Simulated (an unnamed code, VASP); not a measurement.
**SiW3 in VASP and in the unnamed code**

```
Si W
1.0
    -2.60377    2.60377    2.60377
     2.60377   -2.60377    2.60377
     2.60377    2.60377   -2.60377
Si W
1 3
Direct
  0.00000 0.00000 0.00000
  0.46159 0.46159 0.00000
  0.50000 0.00000 0.50000
  0.00000 0.50000 0.50000
```

Alike in both runs: task single point; functional PBE; k mesh 14 × 14 × 14; occupations gaussian, width 0.15 eV; no spin polarisation.

|  | VASP | unnamed code |
| --- | --- | --- |
| version | VASP 6.6.1 | unnamed code |
| potentials or method | VASP PAW PBE potentials, release 64 (Si, W_sv) | scalar-relativistic, plane waves, PAW |
| plane-wave cutoff (eV) | 520 | 420 |
| valence electrons in the cell | 46 | 46 |

```csv
,VASP,unnamed code,unnamed code less VASP
gap on the k mesh at the Fermi level (eV),none,none,-
pressure (GPa),1.3,1.0,-0.35
"traceless stress, the component that is largest in VASP (GPa)",4.78,4.75,-0.031
rms of the force components (eV/Å),0.665,0.665,-0.0002
```

Atom by atom the forces differ by 0.001 eV/Å (rms over components). A gap of «none» marks a metal or a gap that the smearing closes.

Spin-orbit coupling is off throughout.

Time and hardware:

- unnamed code: 29 s of wall time on 1 thread of an Intel Xeon Platinum 8259CL (Skylake/Cascade Lake), started by `dft run input.yaml --threads 1 --pin off --max-ram 2560MiB --backend cpu --events-out ev --progress --plain --runs-dir out`.

Each time is that of a single run on a host shared with other jobs, which can slow it. A run may also have computed things that aren't shown. The unnamed code was a development build. These times show the scale of the cost.
